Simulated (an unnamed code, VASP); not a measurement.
## Two plane-wave programs on F

```
F
1.0
     2.86135   -1.81866    0.30197
     2.86135    1.81866    0.30197
    -0.84881    0.00000    6.85033
F
4
Direct
  0.91386 0.58555 0.09393
  0.41445 0.08614 0.40607
  0.08614 0.41445 0.90607
  0.58555 0.91386 0.59393
```

Alike in both runs: task single point; functional PBE; dispersion D3(BJ); k mesh 8 × 8 × 4; occupations gaussian, width 0.05 eV; no spin polarisation.

```csv
,VASP,unnamed code
version,VASP 6.6.1,unnamed code
potentials or method,"VASP PAW PBE potentials, release 64 (F)","scalar-relativistic, plane waves, PAW"
plane-wave cutoff (eV),520,520
valence electrons in the cell,28,28
```

The unnamed code gave:

```
gap on the k mesh at the Fermi level (eV)                     : 2.81
least direct gap on the mesh (eV)                             : 2.81
pressure (GPa)                                                : -1.6
traceless stress, the component that is largest in VASP (GPa) : -2.16
rms of the force components (eV/Å)                            : 0.401
```

Problem. Which values does VASP return?

Solution. gap on the k mesh at the Fermi level (eV): 2.74; least direct gap on the mesh (eV): 2.74; pressure (GPa): -1.4; traceless stress, the component that is largest in VASP (GPa): -1.14; rms of the force components (eV/Å): 0.207.

Atom by atom the forces differ by 0.193 eV/Å (rms over components). One of these differences is far larger than is usual between the two programs; its cause wasn't traced.

How long it took:

- unnamed code: 4.6 s of wall time on 1 thread of an Arm Neoverse V2, started by `dft run input.yaml --threads 1 --pin off --max-ram 2048MiB --backend cpu --events-out ev --progress --plain --runs-dir out`.

Each run was timed once on a shared host, so it is rough. A time includes anything else that the run computed. The unnamed code was a development build. These times show the scale of the cost.
